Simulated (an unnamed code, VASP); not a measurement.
# CsRh2: VASP beside the unnamed code

```
Cs Rh
1.0
     2.34232   -6.29074    0.00000
     2.34232    6.29074    0.00000
     0.00000    0.00000    3.08251
Cs Rh
1 2
Cartesian
  2.3423 0.0000 0.0000
  1.1712 3.1454 0.0000
  1.1712 -3.1454 0.0000
```

Alike in both runs: functional PBE; k mesh 10 × 10 × 16; occupations gaussian, width 0.1 eV; no spin polarisation.

The unnamed code relaxed the structure, and its values are those at the end. VASP's run is a single point on that final structure, the one shown.

|  | VASP | unnamed code |
| --- | --- | --- |
| version | VASP 6.6.1 | unnamed code |
| potentials or method | VASP PAW PBE potentials, release 64 (Cs_sv, Rh_pv) | scalar-relativistic, plane waves, PAW |
| plane-wave cutoff (eV) | 520 | 420 |
| valence electrons in the cell | 39 | 43 |

The unnamed code gave:

```
gap on the k mesh at the Fermi level (eV) : none
pressure (GPa)                            : 0.0
```

Task: Which values does VASP return?

Result: gap on the k mesh at the Fermi level (eV): none; pressure (GPa): 0.2.

A gap of «none» marks a metal or a gap that the smearing closes. The functional is the same, so the differences come from potentials, cutoffs and numerics. VASP's potentials hold 39 valence electrons a cell and the unnamed code's 43, so a difference there can come from the potentials and not from the codes.

Neither program's run includes spin-orbit coupling.

Cost of the runs:

- unnamed code: 129 s of wall time on 1 thread of an Intel Xeon Platinum 8375C (Ice Lake), started by `dft run input.yaml --threads 1 --pin off --max-ram 2560MiB --backend cpu --events-out ev --progress --plain --runs-dir out`.

Each run was timed once on a host shared with other jobs, which can slow it. The unnamed code's time covers its whole relaxation, of 4 steps. The unnamed code was a development build.
